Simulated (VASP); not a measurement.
# SnS2 in VASP: single point with PBE

Aim: the single point of SnS2 with PBE.

Everything below comes from runs of VASP 6.6.1. Logs are shortened: lines on timing, memory, paths and dates and some standing lists are left out, and cuts for length are marked.

**1. The cell of the first run**

The cell holds a slab with vacuum, 3 atoms: a = 3.643 Å, b = 3.643 Å, c = 24.040 Å, α = 90.00°, β = 90.00°, γ = 120.00°.

**2. Single point, PBE**

File INCAR:

```
ALGO     = Normal         # electronic algorithm
DIPOL    = 0.5 0.5 0.377
EDIFF    = 1E-6           # SCF threshold, eV
ENCUT    = 400            # plane-wave cutoff, eV
GGA      = PE             # functional
GGA_COMPAT= F            
IDIPOL   = 3            
ISIF     = 2              # what is computed and relaxed
ISMEAR   = 0              # smearing method
LASPH    = T              # aspherical terms in the spheres
LCHARG   = F              # write CHGCAR
LDIPOL   = T            
LREAL    = F              # projectors in reciprocal space
LWAVE    = F              # write WAVECAR
NBANDS   = 20             # bands
NELM     = 120            # most SCF steps
NELMDL   = -8           
PREC     = Accurate       # precision mode
SIGMA    = 0.04           # smearing width, eV
```

File KPOINTS:

```
k-points
0
Gamma
  12 12 1
```

File POSCAR:

```
SnS2
1.0
    3.6429136821      0.0000000000      0.0000000000
   -1.8214568411      3.1548557925      0.0000000000
    0.0000000000      0.0000000000     24.0400000000
S Sn
2 1
Direct
    0.3333333333      0.6666666667      0.3149468890
    0.6666666667      0.3333333333      0.4387816195
    0.0000000000      0.0000000000      0.3768915125
```

Potentials or basis: VASP PAW PBE potentials, release 64 (S, Sn_d).

Command:

```bash
$ cat potpaw_PBE.64/S/POTCAR potpaw_PBE.64/Sn_d/POTCAR > POTCAR
$ mpirun -np 1 vasp_std > vasp.out
```

OUTCAR:

```text
EDIFF = 1E-6
   ENCUT = 400
   GGA = PE
   ISIF = 2
   ISMEAR = 0
   LASPH = T
   LREAL = F
   NELM = 120
   NELMDL = -8
   PREC = Accurate

 ion  position               nearest neighbor table
   1  0.333  0.667  0.315-   3 2.58   3 2.58   3 2.58
   2  0.667  0.333  0.439-   3 2.58   3 2.58   3 2.58
   3  0.000  0.000  0.377-   2 2.58   2 2.58   2 2.58   1 2.58   1 2.58   1 2.58

  LATTYP: Found a hexagonal cell.
 ALAT       =     3.6429136821
 C/A-ratio  =     6.5991132642

  Lattice vectors:

 A1 = (   3.6429136821,   0.0000000000,   0.0000000000)
 A2 = (  -1.8214568411,   3.1548557925,   0.0000000000)
 A3 = (   0.0000000000,   0.0000000000,  24.0400000000)

Analysis of symmetry for initial positions (statically):
=====================================================================
 Subroutine PRICEL returns:
 Original cell was already a primitive cell.

 Routine SETGRP: Setting up the symmetry group for a
 hexagonal supercell.

 Subroutine GETGRP returns: Found  6 space group operations
 (whereof  6 operations were pure point group operations)
 out of a pool of 24 trial point group operations.

The static configuration has the point symmetry C_3v.

Analysis of symmetry for dynamics (positions and initial velocities):
=====================================================================
 Subroutine PRICEL returns:
 Original cell was already a primitive cell.

 Routine SETGRP: Setting up the symmetry group for a
 hexagonal supercell.

 Subroutine GETGRP returns: Found  6 space group operations
 (whereof  6 operations were pure point group operations)
 out of a pool of 24 trial point group operations.

The dynamic configuration has the point symmetry C_3v.

 Subroutine INISYM returns: Found  6 space group operations
 (whereof  6 operations are pure point group operations),
 and found     1 'primitive' translations

----------------------------------------------------------------------------------------

                                     Primitive cell

  volume of cell :     276.2885

  direct lattice vectors                    reciprocal lattice vectors
     3.642913682  0.000000000  0.000000000     0.274505543  0.158485849  0.000000000
    -1.821456841  3.154855792  0.000000000     0.000000000  0.316971699  0.000000000
     0.000000000  0.000000000 24.040000000     0.000000000  0.000000000  0.041597338

  length of vectors
     3.642913682  3.642913682 24.040000000     0.316971699  0.316971699  0.041597338

  position of ions in fractional coordinates (direct lattice)
     0.333333333  0.666666667  0.314946889
     0.666666667  0.333333333  0.438781619
     0.000000000  0.000000000  0.376891513

  ion indices of the primitive-cell ions
   primitive index   ion index
                 1           1
                 2           2
                 3           3

----------------------------------------------------------------------------------------

 KPOINTS: k-points

Automatic generation of k-mesh.
 Grid dimensions read from file:
 generate k-points for:   12   12    1

 Generating k-lattice:

  Cartesian coordinates                     Fractional coordinates (reciprocal lattice)
     0.022875462  0.013207154  0.000000000     0.083333333 -0.000000000  0.000000000
     0.000000000  0.026414308  0.000000000     0.000000000  0.083333333  0.000000000
     0.000000000  0.000000000  0.041597338     0.000000000  0.000000000  1.000000000

  Length of vectors
     0.026414308  0.026414308  0.041597338

  Shift w.r.t. Gamma in fractional coordinates (k-lattice)
     0.000000000  0.000000000  0.000000000

 Subroutine IBZKPT returns following result:
 ===========================================

 Found     19 irreducible k-points:

 Following reciprocal coordinates:
            Coordinates               Weight
  0.000000  0.000000  0.000000      1.000000
  0.083333  0.000000  0.000000      6.000000
  0.166667  0.000000  0.000000      6.000000
  0.250000  0.000000  0.000000      6.000000
  0.333333 -0.000000  0.000000      6.000000
  0.416667  0.000000  0.000000      6.000000
[... 11 lines left out ...]
  0.333333  0.250000  0.000000     12.000000
  0.333333  0.333333  0.000000      2.000000
   k-points           NKPTS =     19   k-points in BZ     NKDIM =     19   number of bands    NBANDS=     20
   number of dos      NEDOS =    301   number of ions     NIONS =      3
   total plane-waves  NPLWV =  92160
   dimension x,y,z NGX =    24 NGY =   24 NGZ =  160
   dimension x,y,z NGXF=    48 NGYF=   48 NGZF=  320
   ions per type =               2   1
   NGX,Y,Z   is equivalent  to a cutoff of  10.95, 10.95, 11.06 a.u.
   NGXF,Y,Z  is equivalent  to a cutoff of  21.91, 21.91, 22.13 a.u.
 SYSTEM =  unknown system
   PREC   = accura    normal or accurate (medium, high low for compatibility)
   ISTART =      0    job   : 0-new  1-cont  2-samecut
   ICHARG =      2    charge: 1-file 2-atom 10-const
   ISPIN  =      1    spin polarized calculation?
   LNONCOLLINEAR =      F non collinear calculations
   LSORBIT =      F    spin-orbit coupling
   LASPH  =      T    aspherical Exc in radial PAW
   ENCUT  =  400.0 eV  29.40 Ry    5.42 a.u.   5.94  5.94 39.20*2*pi/ulx,y,z
   NELM   =    120;   NELMIN=  2; NELMDL= -8     # of ELM steps
   EDIFF  = 0.1E-05   stopping-criterion for ELM
   LREAL  =      F    real-space projection
   EDIFFG = 0.1E-04   stopping-criterion for IOM
   NSW    =      0    number of steps for IOM
   IBRION =     -1    ionic relax: 0-MD 1-quasi-New 2-CG
   NFREE  =      0    steps in history (QN), initial steepest desc. (CG)
   ISIF   =      2    stress and relaxation
   ISYM   =      2    0-nonsym 1-usesym 2-fastsym
   POTIM  = 0.5000    time-step for ionic-motion
   TEBEG  =    0.0;   TEEND  =   0.0 temperature during run
   PSTRESS=    0.0 pullay stress
   NELECT =      26.0000    total number of electrons
   NUPDOWN=      -1.0000    fix difference up-down
   EMIN   =  10.00;   EMAX   =-10.00  energy-range for DOS
   EFERMI =   0.00;   METHOD = LEGACY
   ISMEAR =     0;   SIGMA  =   0.04  broadening in eV -4-tet -1-fermi 0-gaus
   EFERMI_NEDOS =   21; number of points for ismear=-14 and -15
   IALGO  =     38    algorithm
   IMIX   =      4    mixing-type and parameters
     AMIX     =   0.40;   BMIX     =  1.00
     AMIX_MAG =   1.60;   BMIX_MAG =  1.00
  volume/ion in A,a.u.               =      92.10       621.50
  Fermi-wavevector in a.u.,A,eV,Ry     =   0.744638  1.407161  7.544230  0.554485
  Thomas-Fermi vector in A             =   1.840036
   LORBIT       =      0    0 simple, 1 ext, 2 COOP (PROOUT), +10 PAW based schemes
   GGA     = PE    functional components
   LHFCALC =     F    Hartree Fock is set to
   AEXX    =    0.0000 exact exchange contribution
   IVDW    =     0    specifies the selected vdW correction
   LEPSILON=     F    determine dielectric tensor
   LRPA    =     F    only Hartree local field effects (RPA)
 non-spin polarized calculation
 Gauss-broadening in eV      SIGMA  =   0.04
  energy-cutoff  :      400.00
  volume of cell :      276.29
 maximum number of plane-waves:      5070
 NGX is ok and might be reduce to    24
   NGX = 11   NGY = 11   NGZ = 79

 number of electron      25.9999995 magnetization

 dipolmoment           0.000000      0.000000     -0.000238 electrons x Angstroem

 Free energy of the ion-electron system (eV)
  ---------------------------------------------------
  ext. energy  EPLUGINS =         0.00000000
  ---------------------------------------------------
  free energy    TOTEN  =       -13.19683204 eV

  energy without entropy =      -13.19683204  energy(sigma->0) =      -13.19683204

 E-fermi :  -3.7174     XC(G=0):  -2.7862

 val. band max:       -3.9462734764   @ k =   0.1667   0.0000   0.0000
 cond. band min:      -2.3747334135   @ k =   0.5000   0.0000   0.0000
 fundamental gap:      1.5715400629
 Fermi energy:        -3.7173834856

 k-point     1 :       0.0000    0.0000    0.0000
  band No.  band energies     occupation
      1     -24.7386      2.00000
      2     -24.7386      2.00000
      3     -24.6926      2.00000
      4     -24.6671      2.00000
      5     -24.6671      2.00000
      6     -17.4445      2.00000
[... 12 lines left out ...]
     19       2.4003      0.00000
     20       2.9760      0.00000

 k-point     2 :       0.0833    0.0000    0.0000
  band No.  band energies     occupation
      1     -24.7426      2.00000
      2     -24.7341      2.00000
      3     -24.6894      2.00000
      4     -24.6703      2.00000
      5     -24.6671      2.00000
      6     -17.3668      2.00000
[... 12 lines left out ...]
     19       2.5816      0.00000
     20       3.1048      0.00000

 k-point     3 :       0.1667    0.0000    0.0000
  band No.  band energies     occupation
      1     -24.7549      2.00000
      2     -24.7228      2.00000
      3     -24.6829      2.00000
      4     -24.6753      2.00000
      5     -24.6660      2.00000
      6     -17.1378      2.00000
[... 12 lines left out ...]
     19       2.9960      0.00000
     20       3.4499      0.00000

 k-point     4 :       0.2500    0.0000    0.0000
  band No.  band energies     occupation
      1     -24.7738      2.00000
      2     -24.7108      2.00000
      3     -24.6904      2.00000
      4     -24.6637      2.00000
      5     -24.6610      2.00000
      6     -16.7726      2.00000
[... 314 lines left out ...]
 k-point    18 :       0.3333    0.2500    0.0000
  band No.  band energies     occupation
      1     -24.7778      2.00000
      2     -24.7372      2.00000
      3     -24.6831      2.00000
      4     -24.6592      2.00000
      5     -24.6383      2.00000
      6     -15.3146      2.00000
[... 12 lines left out ...]
     19       5.2440      0.00000
     20       5.5186      0.00000

 k-point    19 :       0.3333    0.3333    0.0000
  band No.  band energies     occupation
      1     -24.7581      2.00000
      2     -24.7579      2.00000
      3     -24.6694      2.00000
      4     -24.6694      2.00000
      5     -24.6408      2.00000
      6     -15.0618      2.00000
[... 12 lines left out ...]
     19       5.3463      0.00000
     20       5.3511      0.00000

------------------------ aborting loop because EDIFF is reached ----------------------------------------

 vacuum level on the upper side and lower side of the slab       (xc-potential included)        -0.015        -0.010

  FORCE on cell =-STRESS in cart. coord.  units (eV):
  Direction    XX          YY          ZZ          XY          YZ          ZX
  --------------------------------------------------------------------------------------
  -------------------------------------------------------------------------------------
  Total        1.1359037      1.1359037      0.2810563     -0.0000000     -0.0000000     -0.0000000
  in kB        6.5870239      6.5870239      1.6298251     -0.0000000     -0.0000000     -0.0000000
  external PRESSURE =       4.9346243 kB  Pullay stress =       0.0000000 kB

 VOLUME and BASIS-vectors are now :
 -----------------------------------------------------------------------------
  energy-cutoff  :      400.00
  volume of cell :      276.29
      direct lattice vectors                 reciprocal lattice vectors
     3.642913682  0.000000000  0.000000000     0.274505543  0.158485849  0.000000000
    -1.821456841  3.154855792  0.000000000     0.000000000  0.316971699  0.000000000
     0.000000000  0.000000000 24.040000000     0.000000000  0.000000000  0.041597338

 POSITION                                       TOTAL-FORCE (eV/Angst)
 -----------------------------------------------------------------------------------
     -0.00000      2.10324      7.57132        -0.000000      0.000000     -0.097292
      1.82146      1.05162     10.54831         0.000000     -0.000000      0.109962
      0.00000      0.00000      9.06047        -0.000000     -0.000000     -0.012670
 -----------------------------------------------------------------------------------
    total drift:                               -0.000000     -0.000000      0.000472

  FREE ENERGIE OF THE ION-ELECTRON SYSTEM (eV)
  ---------------------------------------------------
  free  energy   TOTEN  =       -13.1968320355 eV

  energy  without entropy=      -13.1968320355  energy(sigma->0) =      -13.19683204

 vacuum level on the upper side and lower side of the slab         2.697         2.701
```

Wall time 99 s (1 thread of Intel Xeon (Emerald Rapids), shared host); peak memory 0.31 GiB.

Results:

- Free energy: -13.1968 eV
- Largest force: 0.110 eV/Å
- Band gap on the k mesh: 1.57 eV (least direct gap 1.84 eV)

Forces in eV/Å, atoms in the order of the input:
```
S    0.000  0.000 -0.097
S    0.000  0.000  0.110
Sn   0.000  0.000 -0.013
```

Caveat: spin-orbit coupling is left out, which moves the levels of the heavy elements.
